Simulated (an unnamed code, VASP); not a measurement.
This is a calculation of Ga for VASP 6.6.1.

The input POSCAR:

```
Ga
1.0
   -1.3656883352      1.3656883352      2.2799872528
    1.3656883352     -1.3656883352      2.2799872528
    1.3656883352      1.3656883352     -2.2799872528
Ga
1
Direct
    0.0000000000      0.0000000000      0.0000000000
```

The input INCAR.step1:

```
PREC = Accurate ; ENCUT = 520
EDIFF = 1E-5 ; ISMEAR = -1
SIGMA = 0.05 ; LREAL = F
LASPH = T ; NELM = 80
ALGO = Normal ; ISIF = 2
LWAVE = T ; LCHARG = F
GGA = PE ; NBANDS = 12
KPAR = 4
```

The input INCAR.step2:

```
PREC = Accurate ; ENCUT = 520
EDIFF = 1E-6 ; ISMEAR = -1
SIGMA = 0.05 ; LREAL = F
LASPH = T ; NELM = 80
ALGO = Normal ; ISIF = 2
LWAVE = F ; LCHARG = F
GGA = PE ; LHFCALC = T
AEXX = 0.25 ; PRECFOCK = Normal
ISTART = 1 ; NBANDS = 12
KPAR = 4
```

KPOINTS

```
Automatic mesh
0
Gamma
  8 8 8
```

Potentials or basis: VASP PAW PBE potentials, release 64 (Ga_d).

Run with:

```console
$ cat potpaw_PBE.64/Ga_d/POTCAR > POTCAR
$ cp INCAR.step1 INCAR
$ mpirun -np 4 vasp_std > vasp.out
$ cp INCAR.step2 INCAR
$ mpirun -np 4 vasp_std > vasp.out
```

**Question.** Translate it to the unnamed code. Potentials there: unnamed-code PAW.

**Answer.** As run (the cutoff follows the program's own potentials):

File input:

```
crystal:
  lattice:
    - [-1.3656883352, 1.3656883352, 2.2799872528]
    - [1.3656883352, -1.3656883352, 2.2799872528]
    - [1.3656883352, 1.3656883352, -2.2799872528]
  atoms:
    - { symbol: Ga, position: [0.0, 0.0, 0.0] }
hamiltonian:
  xc: pbe0
  pseudopotentials: { kind: paw }
kpoints:
  mp_grid: { grid: [8, 8, 8] }
scf:
  occupations: { method: fermi_dirac, width: 0.05 }
output:
  forces: true
  stress: true
  eigenvalues: true
```

Both were run:

|  | VASP | unnamed code | unnamed code less VASP |
| --- | --- | --- | --- |
| gap on the k mesh at the Fermi level (eV) | none | none | - |
| pressure (GPa) | 5.5 | 5.2 | -0.26 |
| traceless stress, the component that is largest in VASP (GPa) | 0.23 | 0.26 | +0.033 |

A gap of «none» marks a metal or a gap that the smearing closes.

The k mesh is coarse, so the values compare programs but aren't converged.

How long it took:

- unnamed code: 22 s of wall time on 1 NVIDIA H100 GPU, with 2 threads of an AMD EPYC 7R13 (Zen 3).

Each run was timed once on a host shared with other jobs, which can slow it. A run may also have computed things that aren't shown. The unnamed code was a development build. These times show the scale of the cost.
